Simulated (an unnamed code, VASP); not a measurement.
Ca5SnN in VASP and in the unnamed code

INCAR

```
  PREC = Accurate
  ENCUT = 600
  EDIFF = 1E-7
  ISMEAR = 0
  SIGMA = 0.2
  LREAL = F
  LASPH = T
  NELM = 120
  ALGO = Normal
  ISIF = 3
  LWAVE = F
  LCHARG = F
  GGA = PE
  IBRION = 2
  NSW = 36
  EDIFFG = -0.08
  GGA_COMPAT = F
  NELMIN = 4
```

The input KPOINTS:

```
Automatic mesh
0
Gamma
  4 4 2
```

POSCAR

```
Ca5SnN
1.0
    4.3137159100      0.0000000000      0.0000000000
    0.0000000000      4.3137159100      0.0000000000
    0.0000000000      0.0000000000      7.5877175200
Ca Sn N
5 1 1
Direct
    0.0000000000      0.0000000000      0.0000000000
    0.0000000000      0.5000000000      0.2927630200
    0.5000000000      0.0000000000      0.2927630200
    0.0000000000      0.5000000000      0.7072369800
    0.5000000000      0.0000000000      0.7072369800
    0.5000000000      0.5000000000      0.0000000000
    0.0000000000      0.0000000000      0.5000000000
```

Input for the unnamed code:

```yaml
crystal:
  lattice:
    - [4.31371591, 0.0, 0.0]
    - [0.0, 4.31371591, 0.0]
    - [0.0, 0.0, 7.58771752]
  atoms:
    - { symbol: Ca, position: [0.0, 0.0, 0.0] }
    - { symbol: Ca, position: [0.0, 0.5, 0.29276302] }
    - { symbol: Ca, position: [0.5, 0.0, 0.29276302] }
    - { symbol: Ca, position: [0.0, 0.5, 0.70723698] }
    - { symbol: Ca, position: [0.5, 0.0, 0.70723698] }
    - { symbol: Sn, position: [0.5, 0.5, 0.0] }
    - { symbol: "N", position: [0.0, 0.0, 0.5] }
basis:
  ecutwfc: 420
kpoints:
  mp_grid: { grid: [4, 4, 2] }
hamiltonian:
  xc: pbe
scf:
  occupations: { method: gaussian, width: 0.2 }
  lower_state_search: "off"
output:
  forces: true
  stress: true
  eigenvalues: true
relax:
  adjacent_minimum: "off"
  f_tol: 0.08
  max_steps: 16
  cell: { stress_tol: 0.8 }
```

Change from the starting cell: species swapped into the TlAsPd5 type (P4/mmm, No. 123).

Alike in both runs: task relaxation of cell and atoms; functional PBE; k mesh 4 × 4 × 2; occupations gaussian, width 0.2 eV; no spin polarisation.

|  | VASP | unnamed code |
| --- | --- | --- |
| version | VASP 6.6.1 | unnamed code |
| potentials or method | VASP PAW PBE potentials, release 64 (Ca_sv, Sn_d, N) | scalar-relativistic, plane waves, PAW |
| plane-wave cutoff (eV) | 600 | 420 |
| valence electrons in the cell | 69 | 69 |

```csv
,VASP,unnamed code,unnamed code less VASP
"gap on the k mesh at the Fermi level, each at its own relaxed structure (eV)",none,none,-
relaxed volume (Å³/atom),25.42,25.18,-0.235
relaxed length of the cell vector where the two differ most in proportion (Å),8.248,8.211,-0.0370
```

A gap of «none» marks a metal or a gap that the smearing closes.

The k mesh is coarse, so the values compare programs but aren't converged. Noted on VASP's run: the volume moved by over 15 %.

How long it took:

- unnamed code: 31 s of wall time on 1 thread of an Intel Xeon at 2.7 GHz, started by `dft run input.yaml --threads 1 --pin off --max-ram 2560MiB --backend cpu --events-out ev --progress --plain --runs-dir out`.

Each time is that of a single run on a shared host, so it is rough. The unnamed code's time covers its whole relaxation, of 5 steps. The unnamed code was a development build.
